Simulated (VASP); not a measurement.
Set up this calculation in VASP 6.6.1, as the native input.

| Quantity | Value |
| --- | --- |
| Task | single point |
| Functional | PBE |
| Potentials or basis | VASP PAW PBE potentials, release 64 (Ga_d, Sb) |
| Cutoff | 520 eV |
| k mesh | 16 × 16 × 16 |
| Occupations | gaussian, width 0.15 eV |
| Spin | no spin polarisation |
| Dipole correction | no |
| Further INCAR settings | ALGO = Normal; EDIFF = 1e-06; NBANDS = 16 |

The structure of GaSb lies in POSCAR:

```
GaSb
1.0
   -2.9595500000      2.9595500000      1.4546500000
    2.9595500000     -2.9595500000      1.4546500000
    2.9595500000      2.9595500000     -1.4546500000
Ga Sb
1 1
Direct
    0.2500000000      0.7500000000      0.5000000000
    0.0000000000      0.0000000000      0.0000000000
```

One way to write it, as run:

INCAR

```
ALGO = Normal ; EDIFF = 1E-6
ENCUT = 520 ; GGA = PE
ISIF = 2 ; ISMEAR = 0
LASPH = T ; LCHARG = F
LREAL = F ; LWAVE = F
NBANDS = 16 ; NELM = 80
PREC = Accurate ; SIGMA = 0.15
```

KPOINTS

```
k-points
0
Gamma
  16 16 16
```

Potentials or basis: VASP PAW PBE potentials, release 64 (Ga_d, Sb).

Command:

```bash
$ cat potpaw_PBE.64/Ga_d/POTCAR potpaw_PBE.64/Sb/POTCAR > POTCAR
$ mpirun -np 1 vasp_std > vasp.out
```

It gave:

```yaml
Pressure: -1.2 GPa
Band_gap_on_the_k_mesh: zero (bands 9 and 10 overlap by 3.18 eV)
```

Caveat: the stress differs along the axes, from -4 to 4 GPa; spin-orbit coupling is left out, which moves the levels of the heavy elements.

Run time: 3.6 min on 1 thread of Intel(R) Xeon(R) Platinum 8488C (Sapphire Rapids), with other jobs on the host, peak memory 0.43 GiB.
